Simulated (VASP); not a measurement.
Set up this calculation in VASP 6.6.1, as the native input.

```
Task                   : single point
Functional             : PBE
Potentials or basis    : VASP PAW PBE potentials, release 64 (Al, Sb, In_d)
Cutoff                 : 500 eV
k mesh                 : 6 × 6 × 6
Occupations            : fermi-dirac, width 0.02 eV
Spin                   : no spin polarisation
Dipole correction      : no
Further INCAR settings : ALGO = Normal; EDIFF = 1e-06; NBANDS = 31
```

The structure of Al3InSb4 lies in POSCAR:

```
Al3InSb4
1.0
   -3.1340195944      3.1340195944      6.2622865926
    3.1340195944     -3.1340195944      6.2622865926
    3.1340195944      3.1340195944     -6.2622865926
Al Sb In
3 4 1
Direct
    0.7500000000      0.2500000000      0.5000000000
    0.5000000000      0.5000000000      0.0000000000
    0.2500000000      0.7500000000      0.5000000000
    0.1313277124      0.6102334572      0.0000000000
    0.8686722876      0.8686722876      0.4789057449
    0.6102334572      0.1313277124      0.0000000000
    0.3897665428      0.3897665428      0.5210942551
    0.0000000000      0.0000000000      0.0000000000
```

The input as run:

INCAR

```
SYSTEM = Al3InSb4
PREC     = Accurate       ! precision mode
ENCUT    = 500            ! plane-wave cutoff, eV
EDIFF    = 1E-6           ! SCF threshold, eV
ISMEAR   = -1             ! smearing method
SIGMA    = 0.02           ! smearing width, eV
LREAL    = .False.        ! projectors in reciprocal space
LASPH    = .True.         ! aspherical terms in the spheres
NELM     = 120            ! most SCF steps
ALGO     = Normal         ! electronic algorithm
ISIF     = 2              ! what is computed and relaxed
LWAVE    = .False.        ! write WAVECAR
LCHARG   = .False.        ! write CHGCAR
GGA      = PE             ! functional
NBANDS   = 31             ! bands
GGA_COMPAT= .False.
```

KPOINTS

```
Automatic mesh
0
Gamma
  6 6 6
  0 0 0
```

Potentials or basis: VASP PAW PBE potentials, release 64 (Al, Sb, In_d).

Launch:

```bash
$ cat potpaw_PBE.64/Al/POTCAR potpaw_PBE.64/Sb/POTCAR potpaw_PBE.64/In_d/POTCAR > POTCAR
$ mpirun -np 1 vasp_std > vasp.out
```

It gave:

```yaml
Pressure: 1.4 GPa
Largest_force: 0.029 eV/Å
Band_gap_on_the_k_mesh: 0.97 eV (least direct gap 0.98 eV)
```

Caveat: spin-orbit coupling is left out, which moves the levels of the heavy elements.

It took 6.3 min on 1 thread of Oxide Virtual Turin-like Processor, on a shared host, peak memory 0.53 GiB.
